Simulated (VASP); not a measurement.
Crystal: Be6S.

```
CELL_PARAMETERS angstrom
0.00000 3.34879 3.34879
3.34879 0.00000 3.34879
3.34879 3.34879 0.00000
ATOMIC_POSITIONS crystal
Be 0.69378 0.30622 0.30622
Be 0.30622 0.69378 0.69378
Be 0.30622 0.69378 0.30622
Be 0.69378 0.30622 0.69378
Be 0.30622 0.30622 0.69378
Be 0.69378 0.69378 0.30622
S 0.00000 0.00000 0.00000
```

The cell was generated, and may not be a known phase.

* Program: VASP 6.6.1
* Task: relaxation of cell and atoms
* Functional: PBE
* Potentials or basis: VASP PAW PBE potentials, release 64 (Be, S)
* Cutoff: 600 eV
* k mesh: 4 × 4 × 4
* Occupations: gaussian, width 0.2 eV
* Spin: no spin polarisation

At the start: pressure 31.4 GPa; volume 10.73 Å³/atom.

Question: How do energy, volume and symmetry change on relaxing?

Answer: Over 8 steps the energy falls by 428.8 meV/atom and the volume is 13.45 Å³/atom (+25.4 %); space group Fm-3m (No. 225, to 0.1 Å) before and after.

The path:
```tsv
step	energy change (eV)	largest force (eV/Å)	pressure (GPa)	volume (Å³)
1	0.0000	4.9503	31.41	75.11
2	-1.9342	2.2314	-3.87	100.37
3	-2.8862	0.5661	3.93	88.84
4	-2.8876	0.5038	4.24	88.55
5	-2.9923	0.1851	0.79	92.94
6	-3.0002	0.0803	-0.34	94.65
7	-3.0001	0.0876	-0.26	94.53
8	-3.0014	0.0033	0.09	94.17
```

Final structure:
```
Be S
1.0
     0.00000    3.61097    3.61097
     3.61097    0.00000    3.61097
     3.61097    3.61097    0.00000
Be S
6 1
Direct
  0.71100 0.28900 0.28900
  0.28900 0.71100 0.71100
  0.28900 0.71100 0.28900
  0.71100 0.28900 0.71100
  0.28900 0.28900 0.71100
  0.71100 0.71100 0.28900
  0.00000 0.00000 0.00000
```

Caveat: the k points lie up to 0.38 Å⁻¹ apart in the final cell, too coarse for converged energies and pressures of a metal; the volume moved by over 15 % at a fixed basis, so the end points are rough.

Cost: the PBE cell relaxation behind this (7 atoms in its input) needed 98 s of wall time on one MPI rank of Intel Xeon 8481C. Command: `mpirun -np 1 vasp_std > vasp.out`. The host was shared, so the time is rough.
